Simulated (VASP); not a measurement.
Runs of VASP 6.6.1 on Bi. The structure is that of space group I4/mmm (No. 139), or close to it. The cells are those of the table. 

```csv
cell,k mesh,further INCAR settings,gap on the mesh (eV),pressure (GPa)
"a = 6.389 Å, angles 92.9, 92.9, 154.0°, 1 atom",14 × 14 × 14,ALGO = Fast; EDIFF = 1e-06; NBANDS = 14,none,(a)
"a = 6.429 Å, angles 93.1, 93.1, 152.9°, 1 atom",16 × 16 × 16,ALGO = Fast; EDIFF = 1e-07; NBANDS = 14,none,-1.2
"a = 6.409 Å, angles 92.6, 92.6, 155.5°, 1 atom",16 × 16 × 16,ALGO = Fast; EDIFF = 1e-07; NBANDS = 14,none,1.2
"a = 6.000 Å, angles 93.2, 93.2, 152.9°, 1 atom",16 × 16 × 16,ALGO = Fast; EDIFF = 1e-06; NBANDS = 14,none,0.3
```

Alike in all rows: task single point; level PBEsol; potentials or basis VASP PAW PBE potentials, release 64 (Bi_d); no spin polarisation; cutoff (eV) 520; smearing gaussian 0.1 eV.

**Question.** Fill in the values left out.

**Answer.** (a) -0.7.

Caveats: the PAW data sets were made with another functional, which shifts forces and pressure a little; spin-orbit coupling is left out, which moves the levels of the heavy elements.

A k mesh can miss the band edges, and the runs leave out spin-orbit coupling on Bi.

A gap of «none» marks levels without a gap at the run's occupations.

Run times: 4 timed runs behind this (PBEsol single point) took 7.5 to 16 min of wall time each, on one MPI rank of Intel Xeon Platinum 8259CL (Skylake/Cascade Lake). Launch command: `mpirun -np 1 vasp_std > vasp.out`. The hosts were shared with other jobs.
